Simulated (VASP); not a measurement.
Here is a VASP 6.6.1 calculation.

INCAR

```
PREC = Accurate
ENCUT = 400
EDIFF = 1E-6
ISMEAR = 0
SIGMA = 0.02
LREAL = False
LASPH = True
NELM = 120
ALGO = Normal
ISIF = 2
LWAVE = False
LCHARG = True
LDIPOL = True
IDIPOL = 3
DIPOL = 0.5 0.5 0.500
GGA = PE
IVDW = 12
LELF = True
LVHAR = True
LVACPOTAV = True
NBANDS = 19
GGA_COMPAT = False
NELMDL = -8
```

Contents of KPOINTS:

```
Automatic mesh
0
Gamma
  9 9 1
```

POSCAR

```
ZrS2
1.0
    3.6490000000      0.0000000000      0.0000000000
   -1.8245000000      3.1601266984      0.0000000000
    0.0000000000      0.0000000000     32.0000000000
Zr S
1 2
Direct
    0.0000000000      0.0000000000      0.5000000000
    0.3333333333      0.6666666667      0.5475625000
    0.6666666667      0.3333333333      0.4524375000
```

Potentials or basis: VASP PAW PBE potentials, release 64 (Zr_sv, S).

Command:

```bash
$ cat potpaw_PBE.64/Zr_sv/POTCAR potpaw_PBE.64/S/POTCAR > POTCAR
$ mpirun -np 1 vasp_std > vasp.out
```

Q: Predict the largest force.

A: 0.692 eV/Å.

Q: Estimate the band gap on the k mesh.

A: 0.93 eV (least direct gap 1.65 eV).

Q: What does it give for the dispersion energy per atom?

A: -0.242 eV.

Forces in eV/Å, atoms in the order of the input:
```
Zr   0.000  0.000  0.000
S    0.000  0.000 -0.692
S    0.000  0.000  0.692
```

Time and hardware: the PBE+D3(BJ) single point behind this (3 atoms in its input) took 2.7 min on one MPI rank of Intel Xeon Platinum 8488C (Sapphire Rapids). The host was shared with other jobs.
